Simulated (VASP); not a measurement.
# In3Se (Pm-3m) in VASP: single point with PBEsol

Aim: the single point of In3Se with PBEsol.

Program: VASP 6.6.1. These are calculated values, not measurements. Logs are shortened: lines on timing, memory, paths and dates and some standing lists are left out, and cuts for length are marked.

**1. The cell of the first run**

The structure is cubic, space group Pm-3m (No. 221). Conventional cell: a = 4.804 Å, b = 4.804 Å, c = 4.804 Å, α = 90.00°, β = 90.00°, γ = 90.00°. Within 4.5 Å of In (site symmetry 4/mmm) lie 8 In at 3.40 Å and 4 Se at 3.40 Å. Se (site symmetry m-3m) has 12 In at 3.40 Å within 4.5 Å.

**2. Single point, PBEsol**

Input file INCAR:

```
SYSTEM = In3Se
ALGO = Normal
EDIFF = 1E-6
ENCUT = 500
GGA = PS
GGA_COMPAT = .FALSE.
ISIF = 2
ISMEAR = -1
LASPH = .TRUE.
LCHARG = .FALSE.
LREAL = .FALSE.
LWAVE = .FALSE.
NBANDS = 30
NELM = 120
PREC = Accurate
SIGMA = 0.1
```

Input file KPOINTS:

```
k-points
0
G
  5 5 5
  0 0 0
```

Input file POSCAR:

```
In3Se
1.0
    4.8037580000      0.0000000000      0.0000000000
    0.0000000000      4.8037580000      0.0000000000
    0.0000000000      0.0000000000      4.8037580000
In Se
3 1
Direct
    0.0000000000      0.5000000000      0.5000000000
    0.5000000000      0.0000000000      0.5000000000
    0.5000000000      0.5000000000      0.0000000000
    0.0000000000      0.0000000000      0.0000000000
```

Potentials or basis: VASP PAW PBE potentials, release 64 (In_d, Se).

Run with:

```console
$ cat potpaw_PBE.64/In_d/POTCAR potpaw_PBE.64/Se/POTCAR > POTCAR
$ mpirun -np 1 vasp_std > vasp.out
```

OUTCAR:

```text
SYSTEM = In3Se
   EDIFF = 1E-6
   ENCUT = 500
   GGA = PS
   ISIF = 2
   ISMEAR = -1
   LASPH = .TRUE.
   LREAL = .FALSE.
   NELM = 120
   PREC = Accurate

 ion  position               nearest neighbor table
   1  0.000  0.500  0.500-   2 3.40   3 3.40   4 3.40   3 3.40   4 3.40   2 3.40   4 3.40   4 3.40
                             2 3.40   3 3.40   3 3.40   2 3.40
   2  0.500  0.000  0.500-   1 3.40   3 3.40   4 3.40   3 3.40   4 3.40   1 3.40   3 3.40   3 3.40
                             1 3.40   4 3.40   4 3.40   1 3.40
   3  0.500  0.500  0.000-   1 3.40   2 3.40   4 3.40   1 3.40   2 3.40   2 3.40   4 3.40   2 3.40
                             1 3.40   4 3.40   1 3.40   4 3.40
   4  0.000  0.000  0.000-   1 3.40   2 3.40   3 3.40   1 3.40   2 3.40   1 3.40   3 3.40   1 3.40
                             2 3.40   3 3.40   2 3.40   3 3.40

  LATTYP: Found a simple cubic cell.
 ALAT       =     4.8037580000

  Lattice vectors:

 A1 = (   4.8037580000,   0.0000000000,   0.0000000000)
 A2 = (   0.0000000000,   4.8037580000,   0.0000000000)
 A3 = (   0.0000000000,   0.0000000000,   4.8037580000)

Analysis of symmetry for initial positions (statically):
=====================================================================
 Subroutine PRICEL returns:
 Original cell was already a primitive cell.

 Routine SETGRP: Setting up the symmetry group for a
 simple cubic supercell.

 Subroutine GETGRP returns: Found 48 space group operations
 (whereof 48 operations were pure point group operations)
 out of a pool of 48 trial point group operations.

The static configuration has the point symmetry O_h .

Analysis of symmetry for dynamics (positions and initial velocities):
=====================================================================
 Subroutine PRICEL returns:
 Original cell was already a primitive cell.

 Routine SETGRP: Setting up the symmetry group for a
 simple cubic supercell.

 Subroutine GETGRP returns: Found 48 space group operations
 (whereof 48 operations were pure point group operations)
 out of a pool of 48 trial point group operations.

The dynamic configuration has the point symmetry O_h .

 Subroutine INISYM returns: Found 48 space group operations
 (whereof 48 operations are pure point group operations),
 and found     1 'primitive' translations

----------------------------------------------------------------------------------------

                                     Primitive cell

  volume of cell :     110.8520

  direct lattice vectors                    reciprocal lattice vectors
     4.803758000  0.000000000  0.000000000     0.208170353  0.000000000  0.000000000
     0.000000000  4.803758000  0.000000000     0.000000000  0.208170353  0.000000000
     0.000000000  0.000000000  4.803758000     0.000000000  0.000000000  0.208170353

  length of vectors
     4.803758000  4.803758000  4.803758000     0.208170353  0.208170353  0.208170353

  position of ions in fractional coordinates (direct lattice)
     0.000000000  0.500000000  0.500000000
     0.500000000  0.000000000  0.500000000
     0.500000000  0.500000000  0.000000000
     0.000000000  0.000000000  0.000000000

  ion indices of the primitive-cell ions
   primitive index   ion index
                 1           1
                 2           2
                 3           3
                 4           4

----------------------------------------------------------------------------------------

 KPOINTS: k-points

Automatic generation of k-mesh.
 Grid dimensions read from file:
 generate k-points for:    5    5    5

 Generating k-lattice:

  Cartesian coordinates                     Fractional coordinates (reciprocal lattice)
     0.041634071  0.000000000  0.000000000     0.200000000  0.000000000  0.000000000
     0.000000000  0.041634071  0.000000000     0.000000000  0.200000000  0.000000000
     0.000000000  0.000000000  0.041634071     0.000000000  0.000000000  0.200000000

  Length of vectors
     0.041634071  0.041634071  0.041634071

  Shift w.r.t. Gamma in fractional coordinates (k-lattice)
     0.000000000  0.000000000  0.000000000

 Subroutine IBZKPT returns following result:
 ===========================================

 Found     10 irreducible k-points:

 Following reciprocal coordinates:
            Coordinates               Weight
  0.000000  0.000000  0.000000      1.000000
  0.200000  0.000000  0.000000      6.000000
  0.400000  0.000000  0.000000      6.000000
  0.200000  0.200000  0.000000     12.000000
  0.400000  0.200000  0.000000     24.000000
  0.400000  0.400000  0.000000     12.000000
  0.200000  0.200000  0.200000      8.000000
  0.400000  0.200000  0.200000     24.000000
  0.400000  0.400000  0.200000     24.000000
  0.400000  0.400000  0.400000      8.000000
   k-points           NKPTS =     10   k-points in BZ     NKDIM =     10   number of bands    NBANDS=     30
   number of dos      NEDOS =    301   number of ions     NIONS =      4
   total plane-waves  NPLWV =  46656
   dimension x,y,z NGX =    36 NGY =   36 NGZ =   36
   dimension x,y,z NGXF=    72 NGYF=   72 NGZF=   72
   ions per type =               3   1
   NGX,Y,Z   is equivalent  to a cutoff of  12.46, 12.46, 12.46 a.u.
   NGXF,Y,Z  is equivalent  to a cutoff of  24.92, 24.92, 24.92 a.u.
 SYSTEM =  In3Se
   PREC   = accura    normal or accurate (medium, high low for compatibility)
   ISTART =      0    job   : 0-new  1-cont  2-samecut
   ICHARG =      2    charge: 1-file 2-atom 10-const
   ISPIN  =      1    spin polarized calculation?
   LNONCOLLINEAR =      F non collinear calculations
   LSORBIT =      F    spin-orbit coupling
   LASPH  =      T    aspherical Exc in radial PAW
   ENCUT  =  500.0 eV  36.75 Ry    6.06 a.u.   8.76  8.76  8.76*2*pi/ulx,y,z
   NELM   =    120;   NELMIN=  2; NELMDL= -5     # of ELM steps
   EDIFF  = 0.1E-05   stopping-criterion for ELM
   LREAL  =      F    real-space projection
[... 7 lines left out ...]
   TEBEG  =    0.0;   TEEND  =   0.0 temperature during run
   PSTRESS=    0.0 pullay stress
   NELECT =      45.0000    total number of electrons
   NUPDOWN=      -1.0000    fix difference up-down
   EMIN   =  10.00;   EMAX   =-10.00  energy-range for DOS
   EFERMI =   0.00;   METHOD = LEGACY
   ISMEAR =    -1;   SIGMA  =   0.10  broadening in eV -4-tet -1-fermi 0-gaus
   EFERMI_NEDOS =   21; number of points for ismear=-14 and -15
   IALGO  =     38    algorithm
   IMIX   =      4    mixing-type and parameters
     AMIX     =   0.40;   BMIX     =  1.00
     AMIX_MAG =   1.60;   BMIX_MAG =  1.00
  volume/ion in A,a.u.               =      27.71       187.02
  Fermi-wavevector in a.u.,A,eV,Ry     =   1.212173  2.290675 19.991897  1.469363
  Thomas-Fermi vector in A             =   2.347665
   LORBIT       =      0    0 simple, 1 ext, 2 COOP (PROOUT), +10 PAW based schemes
   GGA     = PS    functional components
   LHFCALC =     F    Hartree Fock is set to
   AEXX    =    0.0000 exact exchange contribution
   IVDW    =     0    specifies the selected vdW correction
   LEPSILON=     F    determine dielectric tensor
   LRPA    =     F    only Hartree local field effects (RPA)
 non-spin polarized calculation
  energy-cutoff  :      500.00
  volume of cell :      110.85
 maximum number of plane-waves:      2836
 NGX is ok and might be reduce to    36

 number of electron      45.0000024 magnetization

 Free energy of the ion-electron system (eV)
  ---------------------------------------------------
  ext. energy  EPLUGINS =         0.00000000
  ---------------------------------------------------
  free energy    TOTEN  =       -13.12352548 eV

  energy without entropy =      -13.05308763  energy(sigma->0) =      -13.08830655

 E-fermi :   5.7742     XC(G=0):  -9.8977

 val. band max:        5.7594670025   @ k =   0.4000   0.2000   0.2000
 cond. band min:       5.8548169914   @ k =   0.4000   0.4000   0.0000
 fundamental gap:      0.0953499889
 Fermi energy:         5.7742246746

 k-point     1 :       0.0000    0.0000    0.0000
  band No.  band energies     occupation
      1      -8.8893      2.00000
      2      -8.8855      2.00000
      3      -8.8855      2.00000
      4      -8.8855      2.00000
      5      -8.7680      2.00000
      6      -8.7680      2.00000
[... 22 lines left out ...]
     29      11.0500      0.00000
     30      12.6025      0.00000

 k-point     2 :       0.2000    0.0000    0.0000
  band No.  band energies     occupation
      1      -8.8795      2.00000
      2      -8.8564      2.00000
      3      -8.8503      2.00000
      4      -8.8503      2.00000
      5      -8.7637      2.00000
      6      -8.7453      2.00000
[... 22 lines left out ...]
     29      11.9536      0.00000
     30      12.6613      0.00000

 k-point     3 :       0.4000    0.0000    0.0000
  band No.  band energies     occupation
      1      -8.8692      2.00000
      2      -8.7862      2.00000
      3      -8.7580      2.00000
      4      -8.7580      2.00000
      5      -8.7509      2.00000
      6      -8.6946      2.00000
[... 22 lines left out ...]
     29      10.9270      0.00000
     30      11.8443      0.00000

 k-point     4 :       0.2000    0.2000    0.0000
  band No.  band energies     occupation
      1      -8.8554      2.00000
      2      -8.8456      2.00000
      3      -8.8338      2.00000
      4      -8.8118      2.00000
      5      -8.7514      2.00000
      6      -8.7276      2.00000
[... 154 lines left out ...]
     29      10.7483      0.00000
     30      12.3793      0.00000

 k-point     9 :       0.4000    0.4000    0.2000
  band No.  band energies     occupation
      1      -8.8118      2.00000
      2      -8.7830      2.00000
      3      -8.7801      2.00000
      4      -8.7645      2.00000
      5      -8.7554      2.00000
      6      -8.7036      2.00000
[... 22 lines left out ...]
     29      11.5530      0.00000
     30      12.0901      0.00000

 k-point    10 :       0.4000    0.4000    0.4000
  band No.  band energies     occupation
      1      -8.8648      2.00000
      2      -8.7999      2.00000
      3      -8.7810      2.00000
      4      -8.7810      2.00000
      5      -8.7620      2.00000
      6      -8.7620      2.00000
[... 22 lines left out ...]
     29      13.3217      0.00000
     30      13.5639      0.00000

------------------------ aborting loop because EDIFF is reached ----------------------------------------

  FORCE on cell =-STRESS in cart. coord.  units (eV):
  Direction    XX          YY          ZZ          XY          YZ          ZX
  --------------------------------------------------------------------------------------
  -------------------------------------------------------------------------------------
  Total       -1.7965050     -1.7965050     -1.7965050     -0.0000000     -0.0000000      0.0000000
  in kB      -25.9654371    -25.9654371    -25.9654371     -0.0000000     -0.0000000      0.0000000
  external PRESSURE =     -25.9654371 kB  Pullay stress =       0.0000000 kB

 VOLUME and BASIS-vectors are now :
 -----------------------------------------------------------------------------
  energy-cutoff  :      500.00
  volume of cell :      110.85
      direct lattice vectors                 reciprocal lattice vectors
     4.803758000  0.000000000  0.000000000     0.208170353  0.000000000  0.000000000
     0.000000000  4.803758000  0.000000000     0.000000000  0.208170353  0.000000000
     0.000000000  0.000000000  4.803758000     0.000000000  0.000000000  0.208170353

 POSITION                                       TOTAL-FORCE (eV/Angst)
 -----------------------------------------------------------------------------------
      0.00000      2.40188      2.40188         0.000000      0.000000      0.000000
      2.40188      0.00000      2.40188         0.000000      0.000000      0.000000
      2.40188      2.40188      0.00000         0.000000      0.000000      0.000000
      0.00000      0.00000      0.00000         0.000000      0.000000      0.000000
 -----------------------------------------------------------------------------------
    total drift:                                0.000000      0.000000      0.000000

  FREE ENERGIE OF THE ION-ELECTRON SYSTEM (eV)
  ---------------------------------------------------
  free  energy   TOTEN  =       -13.1235254811 eV

  energy  without entropy=      -13.0530876266  energy(sigma->0) =      -13.08830655
```

Run time: 49 s. Hardware: 1 thread of Intel Xeon 8259CL, shared host; peak memory 0.2 GiB.

Results:

* Free energy: -13.1235 eV
* Pressure: -2.6 GPa
* Band gap on the k mesh: zero (an odd number of electrons rules out a gap without spin polarisation)

Caveat: the PAW data sets were made with another functional, which shifts forces and pressure a little; spin-orbit coupling is left out, which moves the levels of the heavy elements.

The gap in the log of VASP goes by the Fermi energy; the results here count the filled bands.